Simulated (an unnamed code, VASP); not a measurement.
**Two plane-wave programs on MgO2**

```
Mg O
1.0
     1.68500    0.97283    3.49398
    -1.68500    0.97283    3.49398
     0.00000   -1.94567    3.49398
Mg O
1 2
Direct
  0.00000 0.00000 0.00000
  0.42879 0.42879 0.42879
  0.57121 0.57121 0.57121
```

Change from the starting cell: strain +0.050 along x and y, +0.000 along z, atoms carried along.

Alike in both runs: task single point; functional r2SCAN; k mesh 12 × 12 × 12; occupations gaussian, width 0.05 eV; no spin polarisation.

|  | VASP | unnamed code |
| --- | --- | --- |
| version | VASP 6.6.1 | unnamed code |
| potentials or method | VASP PAW PBE potentials, release 64 (Mg_sv, O) | scalar-relativistic, plane waves, PAW |
| plane-wave cutoff (eV) | 920 | 500 |
| valence electrons in the cell | 22 | 22 |

```tsv
	VASP	unnamed code	unnamed code less VASP
gap on the k mesh at the Fermi level (eV)	3.02	3.03	+0.015
least direct gap on the mesh (eV)	3.02	3.03	+0.015
pressure (GPa)	-12.2	-12.9	-0.64
traceless stress, the component that is largest in VASP (GPa)	6.73	5.76	-0.966
rms of the force components (eV/Å)	0.230	0.138	-0.0922
```

VASP's potentials were made for PBE, not for r2SCAN. Atom by atom the forces differ by 0.092 eV/Å (rms over components). The functional is the same, so the differences come from potentials, cutoffs and numerics.

Run times:

- unnamed code: 18 s of wall time on 1 thread of an AMD EPYC (Zen 3), started by `dft run input.yaml --threads 1 --pin off --max-ram 2560MiB --backend cpu --events-out ev --progress --plain --runs-dir out`.

Each run was timed once on a host shared with other jobs, which can slow it. A time includes anything else that the run computed. The unnamed code was a development build. These times show the scale of the cost.
